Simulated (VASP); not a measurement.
Wanted: the native input for a VASP 6.6.1 run.

* Task: single point
* Functional: PBE
* Potentials or basis: VASP PAW PBE potentials, release 64 (Ca_sv, Y_sv, Rh_pv, C, N)
* Cutoff: 520 eV
* k mesh: 6 × 6 × 6
* Occupations: gaussian, width 0.1 eV
* Spin: no spin polarisation
* Dipole correction: no
* Further INCAR settings: LREAL = Auto; ALGO = Normal; EDIFF = 1e-06; NBANDS = 64

The structure of Ca2YRhC6N6 lies in POSCAR:

```
Ca2YRhC6N6
1.0
    0.0000000000      5.6581602051      5.6581602051
    5.6581602051      0.0000000000      5.6581602051
    5.6581602051      5.6581602051      0.0000000000
Ca Y Rh C N
2 1 1 6 6
Direct
    0.2500000000      0.2500000000      0.2500000000
    0.7500000000      0.7500000000      0.7500000000
    0.0000000000      0.0000000000      0.0000000000
    0.5000000000      0.5000000000      0.5000000000
    0.7782671577      0.2217328423      0.2217328423
    0.2217328423      0.7782671577      0.2217328423
    0.2217328423      0.2217328423      0.7782671577
    0.2217328423      0.7782671577      0.7782671577
    0.7782671577      0.2217328423      0.7782671577
    0.7782671577      0.7782671577      0.2217328423
    0.6743443452      0.3256556548      0.3256556548
    0.3256556548      0.6743443452      0.3256556548
    0.3256556548      0.3256556548      0.6743443452
    0.3256556548      0.6743443452      0.6743443452
    0.6743443452      0.3256556548      0.6743443452
    0.6743443452      0.6743443452      0.3256556548
```

These files were run (other wordings do the same):

INCAR

```
SYSTEM = Ca2YRhC6N6
PREC = Accurate ; ENCUT = 520
EDIFF = 1E-6 ; ISMEAR = 0
SIGMA = 0.1 ; LREAL = Auto
LASPH = .True. ; NELM = 80
ALGO = Normal ; ISIF = 2
LWAVE = .False. ; LCHARG = .False.
GGA = PE ; NBANDS = 64
```

KPOINTS

```
regular mesh
0
Gamma
  6 6 6
  0 0 0
```

Potentials or basis: VASP PAW PBE potentials, release 64 (Ca_sv, Y_sv, Rh_pv, C, N).

Run with:

```sh
$ cat potpaw_PBE.64/Ca_sv/POTCAR potpaw_PBE.64/Y_sv/POTCAR potpaw_PBE.64/Rh_pv/POTCAR potpaw_PBE.64/C/POTCAR potpaw_PBE.64/N/POTCAR > POTCAR
$ mpirun -np 1 vasp_std > vasp.out
```

Results of the run:

```yaml
Pressure: 0.2 GPa
Largest_force: 0.378 eV/Å
Band_gap_on_the_k_mesh: zero (bands 50 and 51 overlap by 0.23 eV)
```

Run time: 15 min on 1 thread of Intel(R) Xeon(R) Platinum 8488C (Sapphire Rapids) (shared host), peak memory 0.66 GiB.
